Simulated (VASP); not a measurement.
A run of VASP 6.6.1 is set up as follows.

File INCAR:

```
SYSTEM = MgH
PREC     = Accurate       ! precision mode
ENCUT    = 600            ! plane-wave cutoff, eV
EDIFF    = 1E-6           ! SCF threshold, eV
ISMEAR   = -5             ! smearing method
SIGMA    = 0.1            ! smearing width, eV
LREAL    = .False.        ! projectors in reciprocal space
LASPH    = .True.         ! aspherical terms in the spheres
NELM     = 120            ! most SCF steps
ALGO     = Normal         ! electronic algorithm
ISIF     = 2              ! what is computed and relaxed
LWAVE    = .False.        ! write WAVECAR
LCHARG   = .True.         ! write CHGCAR
GGA      = PE             ! functional
LELF     = .True.         ! ELF
LVHAR    = .True.       
NBANDS   = 8              ! bands
GGA_COMPAT= .False.
```

KPOINTS

```
Automatic mesh
0
Gamma
  20 20 20
  0 0 0
```

The input POSCAR:

```
MgH
1.0
    2.9161166288      0.0000000000      0.0000000000
    0.0000000000      2.9161166288      0.0000000000
    0.0000000000      0.0000000000      2.9161166288
Mg H
1 1
Direct
    0.0000000000      0.0000000000      0.0000000000
    0.5000000000      0.5000000000      0.5000000000
```

Potentials or basis: VASP PAW PBE potentials, release 64 (Mg, H).

Run with:

```bash
$ cat potpaw_PBE.64/Mg/POTCAR potpaw_PBE.64/H/POTCAR > POTCAR
$ mpirun -np 1 vasp_std > vasp.out
```

Problem. Predict the pressure.

Solution. -0.2 GPa.

Problem. Predict the band gap on the k mesh.

Solution. Zero (an odd number of electrons rules out a gap without spin polarisation).

Caveat: an odd number of electrons without spin polarisation forces a metal; a magnetic or distorted state may lie lower; tetrahedron occupations give inexact forces and stress in metals.

The PBE single point behind this (2 atoms in its input) took 30 s (wall time) on one MPI rank of AMD EPYC 7R13 (Zen 3). The host was shared with other jobs, which can slow a run.
